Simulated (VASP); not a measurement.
A run of VASP 6.6.1 is set up as follows.

Contents of INCAR:

```
SYSTEM = Ni
ALGO = Normal ; EDIFF = 1E-6
ENCUT = 520 ; GGA = PE
ISIF = 2 ; ISMEAR = -1
LASPH = .True. ; LCHARG = .False.
LREAL = .False. ; LWAVE = .False.
NBANDS = 17 ; NELM = 100
PREC = Accurate ; SIGMA = 0.1
```

The input KPOINTS:

```
k-points
0
Gamma
  14 14 7
  0 0 0
```

File POSCAR:

```
Ni
1.0
    0.0000000000      1.8075000000      1.8075000000
    1.8075000000      0.0000000000      1.8075000000
    3.6150000000      3.6150000000      0.0000000000
Ni
2
Direct
    0.0000000000      0.0000000000      0.0000000000
    0.0000000000      0.0000000000      0.5000000000
```

Potentials or basis: VASP PAW PBE potentials, release 64 (Ni).

Launch:

```sh
$ cat potpaw_PBE.64/Ni/POTCAR > POTCAR
$ mpirun -np 1 vasp_std > vasp.out
```

Question: Predict the pressure.

Answer: -13.5 GPa.

Question: Predict the band gap on the k mesh.

Answer: Zero (bands 10 and 11 overlap by 0.70 eV).

Caveat: the cell stands under tension; the run has no spin polarisation. Spin polarisation is off, so any magnetic state and its effect on volume and gap are missing.

Time and hardware: the PBE single point behind this (2 atoms in its input) took 24 s of wall time on one MPI rank of Intel Xeon 6975P-C (Granite Rapids). The host was shared with other jobs.
